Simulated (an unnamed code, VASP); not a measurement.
One calculation of Bi2Te3, two programs

```xyz
5
Lattice="2.2075 1.2745 10.2330 -2.2075 1.2745 10.2330 0.0000 -2.5490 10.2330" Properties=species:S:1:pos:R:3 pbc="T T T"
Bi    0.0000    0.0000   12.2668
Bi    0.0000    0.0000   18.4322
Te    0.0000    0.0000    0.0000
Te    0.0000    0.0000    6.4728
Te    0.0000    0.0000   24.2262
```

Change from the starting cell: volume scaled by 1.02, ions relaxed.

Alike in both runs: functional PBE; k mesh 12 × 12 × 12; occupations fermi-dirac, width 0.02 eV; no spin polarisation.

The unnamed code relaxed the structure, and its values are those at the end. VASP's run is a single point on that final structure, the one shown.

|  | VASP | unnamed code |
| --- | --- | --- |
| version | VASP 6.6.1 | unnamed code |
| potentials or method | VASP PAW PBE potentials, release 64 (Bi_d, Te) | plane-wave PAW, scalar-relativistic |
| plane-wave cutoff (eV) | 520 | 420 |
| valence electrons in the cell | 48 | 78 |

VASP gave:

```
pressure (GPa)                     : 1.3
rms of the force components (eV/Å) : 0.005
```

Q: Which values does the unnamed code return?

A: Pressure (GPa): 1.3; rms of the force components (eV/Å): 0.001.

The functional is the same, so the differences come from potentials, cutoffs and numerics. VASP's potentials hold 48 valence electrons a cell and the unnamed code's 78, so a difference there can come from the potentials and not from the codes. The unnamed code's warnings: stress scf threshold loose.

Neither program's run includes spin-orbit coupling.

Run times:

- unnamed code: 213 s of wall time on 1 thread of an Intel Xeon Platinum 8259CL (Skylake/Cascade Lake), started by `dft run input.yaml --threads 1 --pin off --max-ram 3072MiB --backend cpu --events-out ev --progress --plain --runs-dir out`.

Each run was timed once on a shared host, so it is rough. The unnamed code's time covers its whole relaxation, of 3 steps. The unnamed code was a development build.
